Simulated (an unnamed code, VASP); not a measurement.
# One calculation of Be2H3, two programs

```
CELL_PARAMETERS angstrom
1.92425 1.11097 4.96007
-1.92425 1.11097 4.96007
0.00000 -2.22194 4.96007
ATOMIC_POSITIONS crystal
Be 0.31829 0.31829 0.31829
Be 0.18171 0.18171 0.18171
Be 0.68171 0.68171 0.68171
Be 0.81829 0.81829 0.81829
H 0.56472 0.93528 0.25000
H 0.25000 0.56472 0.93528
H 0.93528 0.25000 0.56472
H 0.43528 0.06472 0.75000
H 0.75000 0.43528 0.06472
H 0.06472 0.75000 0.43528
```

Alike in both runs: functional PBE; k mesh 12 × 12 × 12; occupations gaussian, width 0.1 eV; no spin polarisation.

The unnamed code relaxed the structure, and its values are those at the end. VASP's run is a single point on that final structure, the one shown.

```csv
,VASP,unnamed code
version,VASP 6.6.1,unnamed code
potentials or method,"VASP PAW PBE potentials, release 64 (Be, H)","scalar-relativistic, plane waves, PAW"
plane-wave cutoff (eV),520,420
valence electrons in the cell,14,14
```

VASP gave:

* gap on the k mesh at the Fermi level (eV): none
* pressure (GPa): -0.1
* rms of the force components (eV/Å): 0.008

Q: What did the unnamed code give for the same quantities?

A: gap on the k mesh at the Fermi level (eV): none; pressure (GPa): 0.0; rms of the force components (eV/Å): 0.000.

A gap of «none» marks a metal or a gap that the smearing closes.

How long it took:

- unnamed code: 29 s of wall time on 1 thread of an Intel Xeon 6975P-C (Granite Rapids), started by `dft run input.yaml --threads 1 --pin off --max-ram 2560MiB --backend cpu --events-out ev --progress --plain --runs-dir out`.

Each run was timed once on a shared host, so it is rough. The unnamed code's time covers its whole relaxation, of 6 steps. The unnamed code was a development build. These times show the scale of the cost.
